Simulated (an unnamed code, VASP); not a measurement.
CaYTa3Si3O16: VASP beside the unnamed code

```
O Si Ca Y Ta
1.0
    -4.93242    4.40319   -0.03913
    -5.22796   -0.33466    5.12011
     0.67498    5.03904    5.46043
O Si Ca Y Ta
16 3 1 1 3
Direct
  0.92295 0.97067 0.31434
  0.33595 0.74265 0.41579
  0.83290 0.27898 0.44031
  0.94446 0.86050 0.67562
  0.41120 0.36576 0.37553
  0.16767 0.93673 0.94637
  0.84326 0.36783 0.00738
  0.32931 0.53585 0.83271
  0.64166 0.77236 0.01155
  0.04856 0.56070 0.17764
  0.67764 0.09820 0.06338
  0.71162 0.57415 0.57950
  0.24679 0.11089 0.16151
  0.11131 0.46770 0.66468
  0.50372 0.16011 0.76708
  0.20739 0.08687 0.52370
  0.93113 0.09300 0.06767
  0.50584 0.03770 0.00744
  0.09574 0.98948 0.42465
  0.58501 0.95872 0.54928
  0.41585 0.59013 0.06409
  0.99293 0.59606 0.88888
  0.04120 0.40555 0.45770
  0.49205 0.44905 0.56663
```

Alike in both runs: functional PBE; k mesh 3 × 3 × 3; occupations gaussian, width 0.1 eV; no spin polarisation.

The unnamed code relaxed the structure, and its values are those at the end. VASP's run is a single point on that final structure, the one shown.

```csv
,VASP,unnamed code
version,VASP 6.6.1,unnamed code
potentials or method,"VASP PAW PBE potentials, release 64 (O, Si, Ca_sv, Y_sv, Ta_pv)","scalar-relativistic, plane waves, PAW"
plane-wave cutoff (eV),520,420
valence electrons in the cell,162,168
```

VASP gave:

```
gap on the k mesh at the Fermi level (eV) : 3.12
least direct gap on the mesh (eV)         : 3.21
pressure (GPa)                            : 0.6
rms of the force components (eV/Å)        : 0.044
```

What did the unnamed code give for the same quantities?

gap on the k mesh at the Fermi level (eV): 3.15; least direct gap on the mesh (eV): 3.24; pressure (GPa): 0.0; rms of the force components (eV/Å): 0.011.

The functional is the same, so the differences come from potentials, cutoffs and numerics. VASP's potentials hold 162 valence electrons a cell and the unnamed code's 168, so a difference there can come from the potentials and not from the codes.

Neither program's run includes spin-orbit coupling.

How long it took:

|  | VASP | unnamed code |
| --- | --- | --- |
| wall time | not given | 38 s |
| run on | 1 core | 4 threads |
| processor | Intel Xeon Platinum 8488C (Sapphire Rapids) | Arm Neoverse V1 |
| launch command | `mpirun -np 1 vasp_std > vasp.out` | `dft run input.yaml --threads 4 --pin off --max-ram 9216MiB --backend cpu --events-out ev --progress --plain --runs-dir out` |

Each time is that of a single run on a host shared with other jobs, which can slow it. The unnamed code's time covers its whole relaxation, of 2 steps. The unnamed code was a development build. These times show the scale of the cost.
